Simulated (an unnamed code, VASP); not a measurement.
SiPd3Pt in VASP and in the unnamed code

INCAR

```
SYSTEM = SiPd3Pt
ALGO = Normal
EDIFF = 1E-7
EDIFFG = -0.04
ENCUT = 600
GGA = PE
IBRION = 2
ISIF = 3
ISMEAR = 0
LASPH = .True.
LCHARG = .False.
LREAL = .False.
LWAVE = .False.
NELM = 60
NSW = 90
PREC = Accurate
SIGMA = 0.1
```

File KPOINTS:

```
k-points
0
Gamma
  4 4 4
  0 0 0
```

Contents of POSCAR:

```
SiPd3Pt
1.0
    4.2087799800      0.0000000000      0.0000000000
    0.0000000000      4.2087799800      0.0000000000
    0.0000000000      0.0000000000      4.2087799800
Si Pd Pt
1 3 1
Direct
    0.0000000000      0.0000000000      0.0000000000
    0.0000000000      0.5000000000      0.5000000000
    0.5000000000      0.0000000000      0.5000000000
    0.5000000000      0.5000000000      0.0000000000
    0.5000000000      0.5000000000      0.5000000000
```

Input for the unnamed code:

```yaml
crystal:
  lattice:
    - [4.20877998, 0.0, 0.0]
    - [0.0, 4.20877998, 0.0]
    - [0.0, 0.0, 4.20877998]
  atoms:
    - { symbol: Si, position: [0.0, 0.0, 0.0] }
    - { symbol: Pd, position: [0.0, 0.5, 0.5] }
    - { symbol: Pd, position: [0.5, 0.0, 0.5] }
    - { symbol: Pd, position: [0.5, 0.5, 0.0] }
    - { symbol: Pt, position: [0.5, 0.5, 0.5] }
basis:
  ecutwfc: 420
kpoints:
  mp_grid: { grid: [4, 4, 4] }
hamiltonian:
  xc: pbe
scf:
  occupations: { method: gaussian, width: 0.1 }
  lower_state_search: "off"
output:
  forces: true
  stress: true
  eigenvalues: true
relax:
  adjacent_minimum: "off"
  f_tol: 0.04
  max_steps: 70
  cell: { stress_tol: 0.4 }
```

Change from the starting cell: species swapped into the ErBRh3 type (Pm-3m, No. 221).

Alike in both runs: task relaxation of cell and atoms; functional PBE; k mesh 4 × 4 × 4; occupations gaussian, width 0.1 eV; no spin polarisation.

```csv
,VASP,unnamed code
version,VASP 6.6.1,unnamed code
potentials or method,"VASP PAW PBE potentials, release 64 (Si, Pd, Pt), cutoff 600 eV","scalar-relativistic, plane waves, PAW"
valence electrons in the cell,44,76
```

The unnamed code gave:

| Property | Result |
| --- | --- |
| gap on the k mesh at the Fermi level, each at its own relaxed structure (eV) | none |
| relaxed volume (Å³/atom) | 23.06 |
| relaxed length of the cell vector where the two differ most in proportion (Å) | 4.867 |

Task: Estimate VASP's values.

Result: gap on the k mesh at the Fermi level, each at its own relaxed structure (eV): none; relaxed volume (Å³/atom): 23.04; relaxed length of the cell vector where the two differ most in proportion (Å): 4.865.

A gap of «none» marks a metal or a gap that the smearing closes. VASP's potentials hold 44 valence electrons a cell and the unnamed code's 76, so a difference there can come from the potentials and not from the codes.

The k mesh is coarse, so the values compare programs but aren't converged. Neither program's run includes spin-orbit coupling. Noted on VASP's run: the volume moved by over 15 %.

How long it took:

|  | VASP | unnamed code |
| --- | --- | --- |
| wall time | not given | 24 s |
| run on | 1 core | 1 thread |
| processor | Intel Xeon Platinum 8559C (Emerald Rapids) | Arm Neoverse V1 |
| launch command | `mpirun -np 1 vasp_std > vasp.out` | `dft run input.yaml --threads 1 --pin off --max-ram 2560MiB --backend cpu --events-out ev --progress --plain --runs-dir out` |

Each run was timed once on a host shared with other jobs, which can slow it. The unnamed code's time covers its whole relaxation, of 8 steps. The unnamed code was a development build. These times show the scale of the cost.
